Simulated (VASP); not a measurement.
# ScAlSbP3 (P4/mmm) in VASP: a series of runs, part 2 of 2

VASP 6.6.1. Earlier steps stand in the parts before.

## 3. Relaxation of cell and atoms, PBE

This run uses another cell than the first one, of 20.75 Å³/atom.

INCAR reads:

```
PREC = Accurate ; ENCUT = 600
EDIFF = 1E-6 ; ISMEAR = 0
SIGMA = 0.1 ; LREAL = F
LASPH = T ; NELM = 80
ALGO = Normal ; ISIF = 3
LWAVE = F ; LCHARG = F
GGA = PE ; IBRION = 2
NSW = 90 ; EDIFFG = -0.04
```

KPOINTS reads:

```
regular mesh
0
Gamma
  4 4 4
```

POSCAR reads:

```
ScAlSbP3
1.0
    4.8173989739      0.0000000000      0.0000000000
    0.0000000000      4.8173989739      0.0000000000
    0.0000000000      0.0000000000      5.3649732236
Sc Al Sb P
1 1 1 3
Direct
    0.0000000000      0.0000000000      0.0000000000
    0.5000000000      0.5000000000      0.5000000000
    0.5000000000      0.5000000000      0.0000000000
    0.0000000000      0.5000000000      0.5000000000
    0.5000000000      0.0000000000      0.5000000000
    0.0000000000      0.0000000000      0.5000000000
```

Potentials or basis: VASP PAW PBE potentials, release 64 (Sc_sv, Al, Sb, P).

The run is started by

```sh
$ cat potpaw_PBE.64/Sc_sv/POTCAR potpaw_PBE.64/Al/POTCAR potpaw_PBE.64/Sb/POTCAR potpaw_PBE.64/P/POTCAR > POTCAR
$ mpirun -np 1 vasp_std > vasp.out
```

OUTCAR:

```text
PREC = Accurate
   ENCUT = 600
   EDIFF = 1E-6
   ISMEAR = 0
   LREAL = F
   LASPH = T
   NELM = 80
   ISIF = 3
   GGA = PE
   IBRION = 2
   NSW = 90
   EDIFFG = -0.04

 ion  position               nearest neighbor table
   1  0.000  0.000  0.000-   6 2.68   6 2.68   3 3.41   3 3.41   3 3.41   3 3.41
   2  0.500  0.500  0.500-   4 2.41   5 2.41   5 2.41   4 2.41   3 2.68   3 2.68
   3  0.500  0.500  0.000-   2 2.68   2 2.68   1 3.41   1 3.41   1 3.41   1 3.41
   4  0.000  0.500  0.500-   2 2.41   6 2.41   6 2.41   2 2.41
   5  0.500  0.000  0.500-   2 2.41   6 2.41   2 2.41   6 2.41
   6  0.000  0.000  0.500-   4 2.41   5 2.41   4 2.41   5 2.41   1 2.68   1 2.68

  LATTYP: Found a simple tetragonal cell.
 ALAT       =     4.8173989739
 C/A-ratio  =     1.1136659539

  Lattice vectors:

 A1 = (   4.8173989739,   0.0000000000,   0.0000000000)
 A2 = (   0.0000000000,   4.8173989739,   0.0000000000)
 A3 = (   0.0000000000,   0.0000000000,   5.3649732236)

Analysis of symmetry for initial positions (statically):
=====================================================================
 Subroutine PRICEL returns:
 Original cell was already a primitive cell.

 Routine SETGRP: Setting up the symmetry group for a
 simple tetragonal supercell.

 Subroutine GETGRP returns: Found 16 space group operations
 (whereof 16 operations were pure point group operations)
 out of a pool of 16 trial point group operations.

The static configuration has the point symmetry D_4h.

Analysis of symmetry for dynamics (positions and initial velocities):
=====================================================================
 Subroutine PRICEL returns:
 Original cell was already a primitive cell.

 Routine SETGRP: Setting up the symmetry group for a
 simple tetragonal supercell.

 Subroutine GETGRP returns: Found 16 space group operations
 (whereof 16 operations were pure point group operations)
 out of a pool of 16 trial point group operations.

The dynamic configuration has the point symmetry D_4h.

 Subroutine INISYM returns: Found 16 space group operations
 (whereof 16 operations are pure point group operations),
 and found     1 'primitive' translations

----------------------------------------------------------------------------------------

                                     Primitive cell

  volume of cell :     124.5067

  direct lattice vectors                    reciprocal lattice vectors
     4.817398974  0.000000000  0.000000000     0.207580897  0.000000000  0.000000000
     0.000000000  4.817398974  0.000000000     0.000000000  0.207580897  0.000000000
     0.000000000  0.000000000  5.364973224     0.000000000  0.000000000  0.186394220

  length of vectors
     4.817398974  4.817398974  5.364973224     0.207580897  0.207580897  0.186394220

  position of ions in fractional coordinates (direct lattice)
     0.000000000  0.000000000  0.000000000
     0.500000000  0.500000000  0.500000000
     0.500000000  0.500000000  0.000000000
     0.000000000  0.500000000  0.500000000
     0.500000000  0.000000000  0.500000000
     0.000000000  0.000000000  0.500000000

  ion indices of the primitive-cell ions
   primitive index   ion index
                 1           1
                 2           2
                 3           3
                 4           4
                 5           5
                 6           6

[... 32 lines left out ...]
  0.500000  0.250000  0.000000      4.000000
  0.500000  0.500000  0.000000      1.000000
[... 10 lines left out ...]
  0.500000  0.250000  0.500000      4.000000
  0.500000  0.500000  0.500000      1.000000
   k-points           NKPTS =     18   k-points in BZ     NKDIM =     18   number of bands    NBANDS=     21
   number of dos      NEDOS =    301   number of ions     NIONS =      6
   total plane-waves  NPLWV =  76800
   dimension x,y,z NGX =    40 NGY =   40 NGZ =   48
   dimension x,y,z NGXF=    80 NGYF=   80 NGZF=   96
   ions per type =               1   1   1   3
   NGX,Y,Z   is equivalent  to a cutoff of  13.80, 13.80, 14.87 a.u.
   NGXF,Y,Z  is equivalent  to a cutoff of  27.61, 27.61, 29.75 a.u.
 SYSTEM =  unknown system
   PREC   = accura    normal or accurate (medium, high low for compatibility)
   ISTART =      0    job   : 0-new  1-cont  2-samecut
   ICHARG =      2    charge: 1-file 2-atom 10-const
   ISPIN  =      1    spin polarized calculation?
   LNONCOLLINEAR =      F non collinear calculations
   LSORBIT =      F    spin-orbit coupling
   LASPH  =      T    aspherical Exc in radial PAW
   ENCUT  =  600.0 eV  44.10 Ry    6.64 a.u.   9.62  9.62 10.72*2*pi/ulx,y,z
   NELM   =     80;   NELMIN=  2; NELMDL= -5     # of ELM steps
   EDIFF  = 0.1E-05   stopping-criterion for ELM
   LREAL  =      F    real-space projection
   EDIFFG = -.4E-01   stopping-criterion for IOM
   NSW    =     90    number of steps for IOM
   IBRION =      2    ionic relax: 0-MD 1-quasi-New 2-CG
   NFREE  =      1    steps in history (QN), initial steepest desc. (CG)
   ISIF   =      3    stress and relaxation
   ISYM   =      2    0-nonsym 1-usesym 2-fastsym
   POTIM  = 0.5000    time-step for ionic-motion
   TEBEG  =    0.0;   TEEND  =   0.0 temperature during run
   PSTRESS=    0.0 pullay stress
   NELECT =      34.0000    total number of electrons
   NUPDOWN=      -1.0000    fix difference up-down
   EMIN   =  10.00;   EMAX   =-10.00  energy-range for DOS
   EFERMI =   0.00;   METHOD = LEGACY
   ISMEAR =     0;   SIGMA  =   0.10  broadening in eV -4-tet -1-fermi 0-gaus
   EFERMI_NEDOS =   21; number of points for ismear=-14 and -15
   IALGO  =     38    algorithm
   IMIX   =      4    mixing-type and parameters
     AMIX     =   0.40;   BMIX     =  1.00
     AMIX_MAG =   1.60;   BMIX_MAG =  1.00
  volume/ion in A,a.u.               =      20.75       140.04
  Fermi-wavevector in a.u.,A,eV,Ry     =   1.062112  2.007100 15.348478  1.128081
  Thomas-Fermi vector in A             =   2.197551
   LORBIT       =      0    0 simple, 1 ext, 2 COOP (PROOUT), +10 PAW based schemes
   GGA     = PE    functional components
   LHFCALC =     F    Hartree Fock is set to
   AEXX    =    0.0000 exact exchange contribution
   IVDW    =     0    specifies the selected vdW correction
   LEPSILON=     F    determine dielectric tensor
   LRPA    =     F    only Hartree local field effects (RPA)
 conjugate gradient relaxation of ions
 non-spin polarized calculation
 Gauss-broadening in eV      SIGMA  =   0.10
  energy-cutoff  :      600.00
  volume of cell :      124.51
 maximum number of plane-waves:      4190
 NGX is ok and might be reduce to    40

--------------------------------------- Ionic step        1  -------------------------------------------

 number of electron      34.0000001 magnetization

 Free energy of the ion-electron system (eV)
  ---------------------------------------------------
  ext. energy  EPLUGINS =         0.00000000
  ---------------------------------------------------
  free energy    TOTEN  =       -30.19571178 eV

  energy without entropy =      -30.16385665  energy(sigma->0) =      -30.17978421

------------------------ aborting loop because EDIFF is reached ----------------------------------------

  FORCE on cell =-STRESS in cart. coord.  units (eV):
  Direction    XX          YY          ZZ          XY          YZ          ZX
  --------------------------------------------------------------------------------------
  -------------------------------------------------------------------------------------
  Total       -0.9266254     -0.9266254      1.2246550      0.0000000     -0.0000000      0.0000000
  in kB      -11.9240005    -11.9240005     15.7591049      0.0000000     -0.0000000      0.0000000
  external PRESSURE =      -2.6962987 kB  Pullay stress =       0.0000000 kB
[... 107 lines left out ...]
--------------------------------------- Ionic step        4  -------------------------------------------

 number of electron      34.0000002 magnetization

 E-fermi :   6.5890     XC(G=0): -10.0168

 val. band max:        6.5307198512   @ k =   0.5000   0.5000   0.5000
 cond. band min:       6.6214482727   @ k =   0.2500   0.2500   0.0000
 fundamental gap:      0.0907284214
 Fermi energy:         6.5889538895

 k-point     1 :       0.0000    0.0000    0.0000
  band No.  band energies     occupation
      1     -44.1625      2.00000
      2     -22.7695      2.00000
      3     -22.7695      2.00000
      4     -22.7200      2.00000
      5      -7.6374      2.00000
      6      -2.8639      2.00000
[... 460 lines left out ...]
--------------------------------------- Ionic step        5  -------------------------------------------

 number of electron      34.0000000 magnetization

 Free energy of the ion-electron system (eV)
  ---------------------------------------------------
  ext. energy  EPLUGINS =         0.00000000
  ---------------------------------------------------
  free energy    TOTEN  =       -30.22492970 eV

  energy without entropy =      -30.20065520  energy(sigma->0) =      -30.21279245

 E-fermi :   6.4667     XC(G=0):  -9.9676

 val. band max:        6.4185396732   @ k =   0.5000   0.5000   0.5000
 cond. band min:       6.5089900602   @ k =   0.5000   0.0000   0.5000
 fundamental gap:      0.0904503870
 Fermi energy:         6.4667039406

 k-point     1 :       0.0000    0.0000    0.0000
  band No.  band energies     occupation
      1     -44.3220      2.00000
      2     -22.9239      2.00000
      3     -22.9239      2.00000
      4     -22.8811      2.00000
      5      -7.7028      2.00000
      6      -2.9694      2.00000
[... 454 lines left out ...]
  FREE ENERGIE OF THE ION-ELECTRON SYSTEM (eV)
  ---------------------------------------------------
  free  energy   TOTEN  =       -30.2249296950 eV

  energy  without entropy=      -30.2006551958  energy(sigma->0) =      -30.21279245

 reached required accuracy - stopping structural energy minimisation
```

OSZICAR:

```text
N       E                     dE             d eps       ncg     rms          rms(c)
DAV:   1     0.284860860786E+03    0.28486E+03   -0.14364E+04   756   0.159E+03
DAV:   2     0.555106370069E+01   -0.27931E+03   -0.27384E+03   801   0.412E+02
DAV:   3    -0.312459478585E+02   -0.36797E+02   -0.35138E+02  1176   0.117E+02
DAV:   4    -0.334519956190E+02   -0.22060E+01   -0.21136E+01  1098   0.295E+01
[... 45 lines left out ...]
DAV:   5    -0.302249616447E+02    0.16831E-03   -0.62112E-04   970   0.145E-01    0.515E-02
DAV:   6    -0.302249371364E+02    0.24508E-04   -0.91135E-05  1161   0.656E-02    0.241E-02
DAV:   7    -0.302249315055E+02    0.56308E-05   -0.89637E-06   951   0.186E-02    0.104E-02
DAV:   8    -0.302249297288E+02    0.17768E-05   -0.15574E-06   554   0.962E-03    0.239E-03
DAV:   9    -0.302249296950E+02    0.33716E-07   -0.27761E-07   513   0.740E-03
   5 F= -.30224930E+02 E0= -.30212792E+02  d E =-.155429E-02
```

CONTCAR:

```text
ScAlSbP3
   1.00000000000000
     4.7523787411506815    0.0000000000000000    0.0000000000000000
     0.0000000000000000    4.7523787411506815    0.0000000000000000
    -0.0000000000000000   -0.0000000000000000    5.5166709782260277
  Sc              Al              Sb              P
     1     1     1     3
Direct
     0.0000000000000000    1.0000000000000000    0.0000000000000000
     0.5000000000000000    0.5000000000000000    0.5000000000000000
     0.5000000000000000    0.5000000000000000    0.0000000000000000
     0.0000000000000000    0.5000000000000000    0.5000000000000000
     0.5000000000000000    1.0000000000000000    0.5000000000000000
     0.0000000000000000    1.0000000000000000    0.5000000000000000

  0.00000000E+00  0.00000000E+00  0.00000000E+00
  0.00000000E+00  0.00000000E+00  0.00000000E+00
  0.00000000E+00  0.00000000E+00  0.00000000E+00
  0.00000000E+00  0.00000000E+00  0.00000000E+00
  0.00000000E+00  0.00000000E+00  0.00000000E+00
  0.00000000E+00  0.00000000E+00  0.00000000E+00
```

It took 5.2 min on 1 thread of Intel Xeon 6975P-C, shared host; peak memory 0.32 GiB.

What came out:

```
Free energy                           : -30.2249 eV
Relaxed volume                        : 20.77 Å³/atom
Relaxed cell                          : a = 4.752 Å, b = 4.752 Å, c = 5.517 Å, α = 90.00°, β = 90.00°, γ = 90.00°
Space group after relaxing (to 0.1 Å) : P4/mmm (No. 123)
Energy gained by relaxing             : 4.9 meV/atom
Ionic steps                           : 5
Pressure after relaxing               : -0.3 GPa
Band gap on the k mesh                : zero (bands 17 and 18 overlap by 0.37 eV)
```

Step by step:
```
step  energy change (eV)  largest force (eV/Å)  pressure (GPa)  volume (Å³)
   1              0.0000                0.0000           -0.27       124.51
   2             -0.0198                0.0000            0.08       123.87
   3             -0.0273                0.0000            0.70       122.98
   4             -0.0277                0.0000            0.56       123.16
   5             -0.0292                0.0000           -0.28       124.59
```

Final structure:
```yaml
crystal:
  lattice:
    - [4.75238, 0.00000, 0.00000]
    - [0.00000, 4.75238, 0.00000]
    - [0.00000, 0.00000, 5.51667]
  atoms:
    - { symbol: Sc, position: [0.00000, 0.00000, 0.00000] }
    - { symbol: Al, position: [0.50000, 0.50000, 0.50000] }
    - { symbol: Sb, position: [0.50000, 0.50000, 0.00000] }
    - { symbol: P, position: [0.00000, 0.50000, 0.50000] }
    - { symbol: P, position: [0.50000, 0.00000, 0.50000] }
    - { symbol: P, position: [0.00000, 0.00000, 0.50000] }
```

Caveat: semilocal functionals underestimate gaps, and a narrow one can read as zero; spin-orbit coupling is left out, which moves the levels of the heavy elements.

## 4. Single point, PBE, collinear spin

This run uses another cell than the first one, of 20.71 Å³/atom.

INCAR reads:

```
PREC = Accurate
ENCUT = 520
EDIFF = 1E-7
ISMEAR = 0
SIGMA = 0.1
LREAL = F
LASPH = T
NELM = 150
ALGO = Normal
ISIF = 2
LWAVE = F
LCHARG = T
ISPIN = 2
MAGMOM = 1 0 0 0 0 0
LORBIT = 11
LMAXMIX = 4
GGA = PE
LELF = T
LVHAR = T
NBANDS = 30
```

KPOINTS is that of step 3.

POSCAR: that of step 3 with these lines changed.

```diff
@@ -2,5 +2,5 @@
 1.0
-    4.8173989739      0.0000000000      0.0000000000
-    0.0000000000      4.8173989739      0.0000000000
-    0.0000000000      0.0000000000      5.3649732236
+    4.7560596798      0.0000000000      0.0000000000
+    0.0000000000      4.7560596798      0.0000000000
+    0.0000000000      0.0000000000      5.4941272642
 Sc Al Sb P
```

The run is started by

```sh
$ cat potpaw_PBE.64/Sc_sv/POTCAR potpaw_PBE.64/Al/POTCAR potpaw_PBE.64/Sb/POTCAR potpaw_PBE.64/P/POTCAR > POTCAR
$ mpirun -np 1 vasp_std > vasp.out
```

It took 2.6 min on 1 thread of Intel Xeon 6975P-C, shared host; peak memory 0.33 GiB.

The run converged. Its results:

```
Free energy                                           : -30.2245 eV
Pressure                                              : -0.1 GPa
Band gap on the k mesh                                : zero (filled and empty bands overlap)
Net moment                                            : 0.00 μB per cell
Valence electrons inside the program's atomic spheres : Sc 9.15; Al 0.78; Sb 2.45; P 2.48, 2.43 (each value once)
```

Stress tensor (GPa, compression positive):
```
-0.24  0.00  0.00
 0.00 -0.24  0.00
 0.00  0.00  0.06
```

Levels at points of the mesh, in eV from the Fermi level:
Spin up:
```
           k point  band 15  band 16  band 17  band 18  band 19  band 20
(0.00, 0.00, 0.00)    -0.73    -0.35     0.09     0.09     0.34     0.34
(0.50, 0.00, 0.00)    -0.77    -0.32    -0.23    -0.15     0.22     0.53
(0.50, 0.50, 0.00)    -1.83    -0.76    -0.30     0.24     0.30     0.30
(0.00, 0.00, 0.50)    -1.63    -1.11    -1.11     0.07     0.78     1.25
(0.50, 0.00, 0.50)    -1.55    -0.91     0.04     0.14     0.79     1.36
(0.50, 0.50, 0.50)    -0.06    -0.06     0.12     0.94     1.03     1.03
```
Spin down:
| k point | band 13 | band 14 | band 15 | band 16 | band 17 | band 18 | band 19 | band 20 | band 21 | band 22 |
| --- | --- | --- | --- | --- | --- | --- | --- | --- | --- | --- |
| (0.00, 0.00, 0.00) | -2.57 | -1.64 | -0.73 | -0.35 | 0.09 | 0.09 | 0.34 | 0.34 | 0.35 | 0.64 |
| (0.50, 0.00, 0.00) | -4.04 | -2.69 | -0.77 | -0.32 | -0.23 | -0.15 | 0.22 | 0.53 | 1.33 | 1.73 |
| (0.50, 0.50, 0.00) | -2.66 | -1.83 | -1.83 | -0.76 | -0.30 | 0.24 | 0.30 | 0.30 | 1.27 | 1.46 |
| (0.00, 0.00, 0.50) | -2.38 | -2.09 | -1.63 | -1.11 | -1.11 | 0.07 | 0.78 | 1.25 | 1.33 | 1.33 |
| (0.50, 0.00, 0.50) | -2.37 | -1.80 | -1.55 | -0.91 | 0.04 | 0.14 | 0.79 | 1.36 | 1.41 | 2.30 |
| (0.50, 0.50, 0.50) | -0.69 | -0.29 | -0.06 | -0.06 | 0.12 | 0.94 | 1.03 | 1.03 | 1.26 | 1.29 |

Caveat: semilocal functionals underestimate gaps, and a narrow one can read as zero; spin-orbit coupling is left out, which moves the levels of the heavy elements.

## 5. Overview

| task | spin | cell | k mesh | cutoff (eV) | gap on the mesh (eV) | pressure (GPa) |
| --- | --- | --- | --- | --- | --- | --- |
| single point | off | a = 4.740, b = 4.740, c = 5.514 Å, 6 atoms | 8 × 8 × 8 | 520 | none | -0.1 |
| relaxation of cell and atoms | off | relaxed from a = 4.817, b = 4.817, c = 5.365 Å, 6 atoms | 4 × 4 × 4 | 600 | none | -0.3 |
| single point | collinear | a = 4.756, b = 4.756, c = 5.494 Å, 6 atoms | 4 × 4 × 4 | 520 | none | -0.1 |

Alike in all rows: level PBE; potentials or basis VASP PAW PBE potentials, release 64 (Sc_sv, Al, Sb, P); smearing gaussian 0.1 eV.

Caveats: spin-orbit coupling is left out, which moves the levels of the heavy elements; semilocal functionals underestimate gaps, and a narrow one can read as zero (at least some runs).

Absolute energies hang on the potentials; compare differences alone.

The gap in the log of VASP goes by the Fermi energy; the results here count the filled bands.